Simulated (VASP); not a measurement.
Input of a VASP 6.6.1 run:

INCAR

```
SYSTEM = Ir
PREC = Accurate ; ENCUT = 500
EDIFF = 1E-6 ; ISMEAR = 0
SIGMA = 0.05 ; LREAL = .FALSE.
LASPH = .TRUE. ; NELM = 120
ALGO = Normal ; ISIF = 2
LWAVE = .FALSE. ; LCHARG = .FALSE.
GGA = PS ; NBANDS = 10
GGA_COMPAT = .FALSE.
```

File KPOINTS:

```
regular mesh
0
G
  18 18 18
  0 0 0
```

File POSCAR:

```
Ir
1.0
    0.0000000000      1.9200000000      1.9200000000
    1.9200000000      0.0000000000      1.9200000000
    1.9200000000      1.9200000000      0.0000000000
Ir
1
Direct
    0.0000000000      0.0000000000      0.0000000000
```

Potentials or basis: VASP PAW PBE potentials, release 64 (Ir).

The run is started by

```bash
$ cat potpaw_PBE.64/Ir/POTCAR > POTCAR
$ mpirun -np 1 vasp_std > vasp.out
```

Q: Predict the pressure.

A: -2.0 GPa.

Q: Estimate the band gap on the k mesh.

A: Zero (an odd number of electrons rules out a gap without spin polarisation).

Caveat: the PAW data sets were made with another functional, which shifts forces and pressure a little; spin-orbit coupling is left out, which moves the levels of the heavy elements.

Run time: the PBEsol single point behind this took 18 s (wall time) on one MPI rank of Intel Xeon 8481C. The host was shared with other jobs, which can slow a run.
